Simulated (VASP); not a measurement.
# Si16C (a cell with a defect) in VASP: further runs

Si16C (a cell with a defect) is run at these levels: PBE+D3(BJ); tasks: single point.

Program: VASP 6.6.1. These are calculated values, not measurements. Logs are shortened: lines on timing, memory, paths and dates and some standing lists are left out, and cuts for length are marked.

**1. The cell of the first run**

The cell holds a defect, 17 atoms: a = 7.679 Å, b = 7.679 Å, c = 7.679 Å, α = 60.00°, β = 60.00°, γ = 60.00°.

**2. Single point, PBE+D3(BJ), collinear spin, zero start**

INCAR reads:

```
ALGO = Normal ; EDIFF = 1E-6
ENCUT = 520 ; GGA = PE
GGA_COMPAT = F ; ISIF = 2
ISMEAR = 0 ; ISPIN = 2
IVDW = 12 ; LASPH = T
LCHARG = F ; LORBIT = 11
LREAL = F ; LWAVE = F
MAGMOM = 0 0 0 0 0 0 0 0 0 0 0 0 0 0 0 0 0 ; NBANDS = 52
NELM = 200 ; PREC = Accurate
SIGMA = 0.02
```

KPOINTS reads:

```
k-points
0
Gamma
  2 2 2
```

POSCAR reads:

```
Si16C
1.0
    0.0000000000      5.4300000000      5.4300000000
    5.4300000000      0.0000000000      5.4300000000
    5.4300000000      5.4300000000      0.0000000000
Si C
16 1
Direct
    0.0086164825     -0.0234192449      0.0105415285
    0.1446309392      0.1039104972      0.1202907919
   -0.0199450276      0.0612262431      0.4795164825
    0.1381773481      0.1114911602      0.6379418048
    0.0490749540      0.4708959484     -0.0010053407
    0.1466082873      0.6035848987      0.1368802947
    0.0047962247      0.4865415285      0.5048380295
    0.0703667587      0.7037813076      0.5696967772
    0.5185255064     -0.0319264273      0.0179069061
    0.6351548803      0.1087121547      0.1351611418
    0.5107976059     -0.0238425414      0.5086005525
    0.6208695212      0.1038185083      0.6439954880
    0.5201277164      0.4826693370      0.0203597606
    0.6526631676      0.5932243094      0.1519348066
    0.4996254144      0.4709567219      0.5478977901
    0.6368862799      0.6031435543      0.6468080110
    0.2326757827      0.5647901473      0.7317848066
```

Potentials or basis: VASP PAW PBE potentials, release 64 (Si, C).

Launch:

```bash
$ cat potpaw_PBE.64/Si/POTCAR potpaw_PBE.64/C/POTCAR > POTCAR
$ mpirun -np 1 vasp_std > vasp.out
```

OUTCAR:

```text
EDIFF = 1E-6
   ENCUT = 520
   GGA = PE
   ISIF = 2
   ISMEAR = 0
   ISPIN = 2
   IVDW = 12
   LASPH = T
   LORBIT = 11
   LREAL = F
   NELM = 200
   PREC = Accurate
 IVDW          = 12

 ion  position               nearest neighbor table
   1  0.009  0.977  0.011-   4 2.34   6 2.34   2 2.34  10 2.34
   2  0.145  0.104  0.120-   3 2.31   5 2.31   1 2.34   9 2.35
   3  0.980  0.061  0.480-   8 2.27  12 2.31   2 2.31   4 2.35
   4  0.138  0.111  0.638-   1 2.34  11 2.34   3 2.35   7 2.35
   5  0.049  0.471  0.999-  17 1.83   2 2.31   6 2.31  14 2.49   8 2.82
   6  0.147  0.604  0.137-   7 2.31   5 2.31   1 2.34  13 2.34
   7  0.005  0.487  0.505-   8 2.28  16 2.31   6 2.31   4 2.35
   8  0.070  0.704  0.570-  17 1.77   3 2.27   7 2.28  15 2.82   5 2.82
   9  0.519  0.968  0.018-   2 2.35  12 2.35  10 2.35  14 2.35
  10  0.635  0.109  0.135-  11 2.34   1 2.34  13 2.35   9 2.35
  11  0.511  0.976  0.509-   4 2.34  16 2.34  12 2.34  10 2.34
  12  0.621  0.104  0.644-   3 2.31  15 2.31  11 2.34   9 2.35
  13  0.520  0.483  0.020-   6 2.34  16 2.34  10 2.35  14 2.35
  14  0.653  0.593  0.152-  13 2.35   9 2.35  15 2.49   5 2.49
  15  0.500  0.471  0.548-  17 1.83  12 2.31  16 2.32  14 2.49   8 2.82
  16  0.637  0.603  0.647-   7 2.31  15 2.32  11 2.34  13 2.34
  17  0.233  0.565  0.732-   8 1.77  15 1.83   5 1.83

  LATTYP: Found a face centered cubic cell.
 ALAT       =    10.8600000000

  Lattice vectors:

 A1 = (   0.0000000000,   5.4300000000,   5.4300000000)
 A2 = (   5.4300000000,   0.0000000000,   5.4300000000)
 A3 = (   5.4300000000,   5.4300000000,   0.0000000000)

Analysis of symmetry for initial positions (statically):
=====================================================================
 Subroutine PRICEL returns:
 Original cell was already a primitive cell.

 Routine SETGRP: Setting up the symmetry group for a
 face centered cubic supercell.

 Subroutine GETGRP returns: Found  1 space group operations
 (whereof  1 operations were pure point group operations)
 out of a pool of 48 trial point group operations.

The static configuration has the point symmetry C_1 .

Analysis of symmetry for dynamics (positions and initial velocities):
=====================================================================
 Subroutine PRICEL returns:
 Original cell was already a primitive cell.

 Routine SETGRP: Setting up the symmetry group for a
 face centered cubic supercell.

 Subroutine GETGRP returns: Found  1 space group operations
 (whereof  1 operations were pure point group operations)
 out of a pool of 48 trial point group operations.

The dynamic configuration has the point symmetry C_1 .

Analysis of structural, dynamic, and magnetic symmetry:
=====================================================================
 Subroutine PRICEL returns:
 Original cell was already a primitive cell.

 Routine SETGRP: Setting up the symmetry group for a
 face centered cubic supercell.

 Subroutine GETGRP returns: Found  1 space group operations
 (whereof  1 operations were pure point group operations)
 out of a pool of 48 trial point group operations.

The overall configuration has the point symmetry C_1 .

 Subroutine INISYM returns: Found  1 space group operations
 (whereof  1 operations are pure point group operations),
 and found     1 'primitive' translations

----------------------------------------------------------------------------------------

                                     Primitive cell

  volume of cell :     320.2060

  direct lattice vectors                    reciprocal lattice vectors
     0.000000000  5.430000000  5.430000000    -0.092081031  0.092081031  0.092081031
     5.430000000  0.000000000  5.430000000     0.092081031 -0.092081031  0.092081031
     5.430000000  5.430000000  0.000000000     0.092081031  0.092081031 -0.092081031

  length of vectors
     7.679179644  7.679179644  7.679179644     0.159489025  0.159489025  0.159489025

  position of ions in fractional coordinates (direct lattice)
     0.008616483  0.976580755  0.010541528
     0.144630939  0.103910497  0.120290792
     0.980054972  0.061226243  0.479516483
     0.138177348  0.111491160  0.637941805
     0.049074954  0.470895948  0.998994659
[... 74 lines left out ...]
   ions per type =              16   1
   NGX,Y,Z   is equivalent  to a cutoff of  12.99, 12.99, 12.99 a.u.
   NGXF,Y,Z  is equivalent  to a cutoff of  25.98, 25.98, 25.98 a.u.
 SYSTEM =  unknown system
   PREC   = accura    normal or accurate (medium, high low for compatibility)
   ISTART =      0    job   : 0-new  1-cont  2-samecut
   ICHARG =      2    charge: 1-file 2-atom 10-const
   ISPIN  =      2    spin polarized calculation?
   LNONCOLLINEAR =      F non collinear calculations
   LSORBIT =      F    spin-orbit coupling
   LASPH  =      T    aspherical Exc in radial PAW
   ENCUT  =  520.0 eV  38.22 Ry    6.18 a.u.  14.28 14.28 14.28*2*pi/ulx,y,z
   NELM   =    200;   NELMIN=  2; NELMDL= -5     # of ELM steps
   EDIFF  = 0.1E-05   stopping-criterion for ELM
   LREAL  =      F    real-space projection
   EDIFFG = 0.1E-04   stopping-criterion for IOM
   NSW    =      0    number of steps for IOM
   IBRION =     -1    ionic relax: 0-MD 1-quasi-New 2-CG
   NFREE  =      0    steps in history (QN), initial steepest desc. (CG)
   ISIF   =      2    stress and relaxation
   ISYM   =      2    0-nonsym 1-usesym 2-fastsym
   POTIM  = 0.5000    time-step for ionic-motion
   TEBEG  =    0.0;   TEEND  =   0.0 temperature during run
   PSTRESS=    0.0 pullay stress
   NELECT =      68.0000    total number of electrons
   NUPDOWN=      -1.0000    fix difference up-down
   EMIN   =  10.00;   EMAX   =-10.00  energy-range for DOS
   EFERMI =   0.00;   METHOD = LEGACY
   ISMEAR =     0;   SIGMA  =   0.02  broadening in eV -4-tet -1-fermi 0-gaus
   EFERMI_NEDOS =   21; number of points for ismear=-14 and -15
   IALGO  =     38    algorithm
   IMIX   =      4    mixing-type and parameters
     AMIX     =   0.40;   BMIX     =  1.00
     AMIX_MAG =   1.60;   BMIX_MAG =  1.00
  volume/ion in A,a.u.               =      18.84       127.11
  Fermi-wavevector in a.u.,A,eV,Ry     =   0.976715  1.845724 12.979587  0.953973
  Thomas-Fermi vector in A             =   2.107356
   LORBIT       =     11    0 simple, 1 ext, 2 COOP (PROOUT), +10 PAW based schemes
   GGA     = PE    functional components
   LHFCALC =     F    Hartree Fock is set to
   AEXX    =    0.0000 exact exchange contribution
   IVDW    =    12    specifies the selected vdW correction
   LEPSILON=     F    determine dielectric tensor
   LRPA    =     F    only Hartree local field effects (RPA)
 spin polarized calculation
 Gauss-broadening in eV      SIGMA  =   0.02
  energy-cutoff  :      520.00
  volume of cell :      320.21
 maximum number of plane-waves:      8646
 NGX is ok and might be reduce to    60

 number of electron      68.0000000 magnetization      -0.0000000

 number of electron      68.0000000 magnetization       0.0000000

 Free energy of the ion-electron system (eV)
  ---------------------------------------------------
  ext. energy  EPLUGINS =         0.00000000
  ---------------------------------------------------
  free energy    TOTEN  =       -91.10234444 eV

  energy without entropy =      -91.10234414  energy(sigma->0) =      -91.10234429

 E-fermi :   6.3273     XC(G=0):  -9.5581

 val. band max:        6.2668752772   @ k =   0.0000   0.5000   0.0000
 cond. band min:       6.3877466507   @ k =   0.0000   0.0000   0.0000
 fundamental gap:      0.1208713735
 Fermi energy:         6.3273109672

 spin component 1

 k-point     1 :       0.0000    0.0000    0.0000
  band No.  band energies     occupation
      1      -7.0647      1.00000
      2      -5.3203      1.00000
      3      -3.8603      1.00000
      4      -3.8164      1.00000
      5      -3.7171      1.00000
      6      -2.9336      1.00000
[... 381 lines left out ...]
     45      10.2861      0.00000
     46      10.4031      0.00000
 Fermi energy:         6.3273109672

 spin component 2

 k-point     1 :       0.0000    0.0000    0.0000
  band No.  band energies     occupation
      1      -7.0647      1.00000
      2      -5.3203      1.00000
      3      -3.8603      1.00000
      4      -3.8164      1.00000
      5      -3.7171      1.00000
      6      -2.9336      1.00000
[... 381 lines left out ...]
     45      10.2861      0.00000
     46      10.4031      0.00000
 [bands above 46 left out]

------------------------ aborting loop because EDIFF is reached ----------------------------------------

 Edisp (eV)   -5.32921

 E8    (eV) :    -2.1877

  FORCE on cell =-STRESS in cart. coord.  units (eV):
  Direction    XX          YY          ZZ          XY          YZ          ZX
  --------------------------------------------------------------------------------------
  -------------------------------------------------------------------------------------
  Total       0.38648     8.41003     0.38061    -0.23388    -0.21949     1.94792
  in kB       1.93377    42.08026     1.90439    -1.17024    -1.09825     9.74659
  external pressure =       15.31 kB  Pullay stress =        0.00 kB

 VOLUME and BASIS-vectors are now :
 -----------------------------------------------------------------------------
  energy-cutoff  :      520.00
  volume of cell :      320.21
      direct lattice vectors                 reciprocal lattice vectors
     0.000000000  5.430000000  5.430000000    -0.092081031  0.092081031  0.092081031
     5.430000000  0.000000000  5.430000000     0.092081031 -0.092081031  0.092081031
     5.430000000  5.430000000  0.000000000     0.092081031  0.092081031 -0.092081031

 POSITION                                       TOTAL-FORCE (eV/Angst)
 -----------------------------------------------------------------------------------
      5.36007      0.10403      5.34962         0.000932      0.003788     -0.001437
      1.21741      1.43852      1.34958         0.012690     -0.001761     -0.003788
      2.93623      7.92547      5.65416        -0.014344      0.003463     -0.013405
      4.06942      4.21433      1.35570         0.001422     -0.002476      0.004364
      7.98151      5.69102      2.82344        -0.007236     -0.000236     -0.013248
      4.02073      1.53934      4.07355        -0.002889      0.006740     -0.000171
[... 9 lines left out ...]
      6.78724      6.97046      6.73336        -0.002191     -0.004673     -0.005460
      7.04040      5.23702      4.33024         0.005850     -0.013603     -0.007775
 -----------------------------------------------------------------------------------
    total drift:                                0.000040     -0.000109      0.000028

  FREE ENERGIE OF THE ION-ELECTRON SYSTEM (eV)
  ---------------------------------------------------
  free  energy   TOTEN  =       -96.4315540565 eV

  energy  without entropy=      -96.4315537512  energy(sigma->0) =      -96.43155390

 total charge

# of ion       s       p       d       tot
------------------------------------------
    1        0.741   0.958   0.000   1.699
    2        0.748   0.959   0.000   1.707
    3        0.751   0.974   0.000   1.725
    4        0.741   0.946   0.000   1.687
    5        0.749   0.921   0.000   1.670
    6        0.753   0.952   0.000   1.705
[... 9 lines left out ...]
   16        0.753   0.951   0.000   1.705
   17        0.885   1.602   0.000   2.486
--------------------------------------------------
tot         12.872  16.769   0.000  29.641

 magnetization (x)

# of ion       s       p       d       tot
------------------------------------------
    1        0.000   0.000   0.000   0.000
    2        0.000   0.000   0.000   0.000
    3        0.000   0.000   0.000   0.000
    4        0.000   0.000   0.000   0.000
    5       -0.000   0.000   0.000  -0.000
    6       -0.000  -0.000   0.000  -0.000
[... 9 lines left out ...]
   16        0.000  -0.000   0.000   0.000
   17        0.000  -0.000   0.000  -0.000
--------------------------------------------------
tot          0.000  -0.000   0.000  -0.000
```

It took 12 min on 1 thread of AMD EPYC 7R13, shared host; peak memory 0.74 GiB.

Results:

* Free energy: -96.4316 eV
* Pressure: 1.5 GPa
* Largest force: 0.028 eV/Å
* Band gap on the k mesh: zero (filled and empty bands overlap)
* Net moment: 0.00 μB per cell
* Valence electrons inside the program's atomic spheres: Si 1.70, 1.71, 1.73, 1.69, 1.67, 1.65 (each value once); C 2.49
* Dispersion energy per atom: -0.313 eV

Forces in eV/Å, atoms in the order of the input:
```
Si   0.001  0.004 -0.001
Si   0.013 -0.002 -0.004
Si  -0.014  0.003 -0.013
Si   0.001 -0.002  0.004
Si  -0.007  0.000 -0.013
Si  -0.003  0.007  0.000
Si   0.005  0.003  0.009
Si   0.011 -0.008  0.009
Si   0.004 -0.001  0.004
Si  -0.001 -0.001  0.001
Si   0.000  0.004  0.002
Si   0.001 -0.007  0.013
Si  -0.004 -0.004  0.002
Si   0.000 -0.002  0.008
Si  -0.011  0.025 -0.007
Si  -0.002 -0.005 -0.005
C    0.006 -0.014 -0.008
```

Stress tensor (GPa, compression positive):
```
 0.19 -0.12  0.97
-0.12  4.21 -0.11
 0.97 -0.11  0.19
```

Caveat: the k points lie up to 0.50 Å⁻¹ apart, too coarse for converged energies and pressures of a metal.

(Part 1 of 3 ends here.)

The gap in the log of VASP goes by the Fermi energy; the results here count the filled bands.